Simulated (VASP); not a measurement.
Wanted: the native input for a VASP 6.6.1 run.

- Task: relaxation of cell and atoms
- Functional: PBE
- Potentials or basis: VASP PAW PBE potentials, release 64 (Al, In_d, N)
- Cutoff: 600 eV
- k mesh: 6 × 6 × 6
- Occupations: gaussian, width 0.1 eV
- Spin: no spin polarisation
- Dipole correction: no
- Further INCAR settings: ALGO = Normal; EDIFF = 1e-07; IBRION = 2; EDIFFG = -0.04; NSW = 90; ISIF = 3

The structure of Al3InN4 lies in POSCAR:

```
Al3InN4
1.0
   -2.4208997300      2.4208997300      4.8417994600
    2.4208997300     -2.4208997300      4.8417994600
    2.4208997300      2.4208997300     -4.8417994600
Al In N
3 1 4
Direct
    0.0000000000      0.0000000000      0.0000000000
    0.7500000000      0.2500000000      0.5000000000
    0.2500000000      0.7500000000      0.5000000000
    0.5000000000      0.5000000000      0.0000000000
    0.7500000000      0.7500000000      0.0000000000
    0.2500000000      0.2500000000      0.0000000000
    0.5000000000      0.0000000000      0.5000000000
    0.0000000000      0.5000000000      0.5000000000
```

The input as run:

INCAR

```
PREC = Accurate
ENCUT = 600
EDIFF = 1E-7
ISMEAR = 0
SIGMA = 0.1
LREAL = F
LASPH = T
NELM = 120
ALGO = Normal
ISIF = 3
LWAVE = F
LCHARG = F
GGA = PE
IBRION = 2
NSW = 90
EDIFFG = -0.04
GGA_COMPAT = F
NELMIN = 4
```

KPOINTS

```
Automatic mesh
0
Gamma
  6 6 6
```

Potentials or basis: VASP PAW PBE potentials, release 64 (Al, In_d, N).

The run is started by

```console
$ cat potpaw_PBE.64/Al/POTCAR potpaw_PBE.64/In_d/POTCAR potpaw_PBE.64/N/POTCAR > POTCAR
$ mpirun -np 1 vasp_std > vasp.out
```

It gave:

* Relaxed volume: 9.75 Å³/atom
* Relaxed cell: a = 5.206 Å, b = 5.206 Å, c = 5.206 Å, α = 131.25°, β = 131.25°, γ = 71.42°
* Space group after relaxing (to 0.1 Å): I4/mmm (No. 139)
* Energy gained by relaxing: 737.1 meV/atom
* Ionic steps: 9
* Pressure after relaxing: -0.1 GPa
* Largest force after relaxing: 0.016 eV/Å
* Band gap on the k mesh: 2.17 eV (least direct gap 3.07 eV)

Caveat: the volume moved by over 15 % at a fixed basis, so the end points are rough; spin-orbit coupling is left out, which moves the levels of the heavy elements.

Run time: 30 min on 1 thread of Oxide Virtual Turin-like Processor, with other jobs on the host, peak memory 0.37 GiB.
